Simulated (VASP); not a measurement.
Write the native input for VASP 6.6.1 that does the following.

```
Task                   : single point
Functional             : PBE
Dispersion             : D3(BJ)
Potentials or basis    : VASP PAW PBE potentials, release 64 (H)
Cutoff                 : 400 eV
k mesh                 : 3 × 3 × 1
Occupations            : gaussian, width 0.1 eV
Spin                   : no spin polarisation
Dipole correction      : yes
Further INCAR settings : ALGO = Normal; EDIFF = 1e-06; NBANDS = 8; NELMDL = -8
```

The structure of H2 lies in POSCAR:

```
H
1.0
    9.2964173513      0.0000000000      0.0000000000
   -4.6482086756      8.0509335904      0.0000000000
    0.0000000000      0.0000000000     23.4940581139
H
2
Direct
    0.1366501271      0.2733002541      0.6453131203
    0.1665733875      0.3331467750      0.6699952315
```

One way to write it, as run:

INCAR

```
ALGO = Normal
DIPOL = 0.5 0.5 0.658
EDIFF = 1E-6
ENCUT = 400
GGA = PE
GGA_COMPAT = False
IDIPOL = 3
ISIF = 2
ISMEAR = 0
IVDW = 12
LASPH = True
LCHARG = True
LDIPOL = True
LELF = True
LREAL = False
LVACPOTAV = True
LVHAR = True
LWAVE = False
NBANDS = 8
NELM = 120
NELMDL = -8
PREC = Accurate
SIGMA = 0.1
```

KPOINTS

```
k-points
0
Gamma
  3 3 1
```

Potentials or basis: VASP PAW PBE potentials, release 64 (H).

Command:

```console
$ cat potpaw_PBE.64/H/POTCAR > POTCAR
$ mpirun -np 1 vasp_std > vasp.out
```

It gave:

```yaml
Largest_force: 0.109 eV/Å
Gap_between_the_frontier_levels: 10.15 eV
Dispersion_energy_per_atom: -0.001 eV
Ionisation_potential_of_the_upper_face: 10.31 eV
```

Wall time 4.6 min on 1 thread of Intel Xeon 8259CL, with other jobs on the host, peak memory 1 GiB.
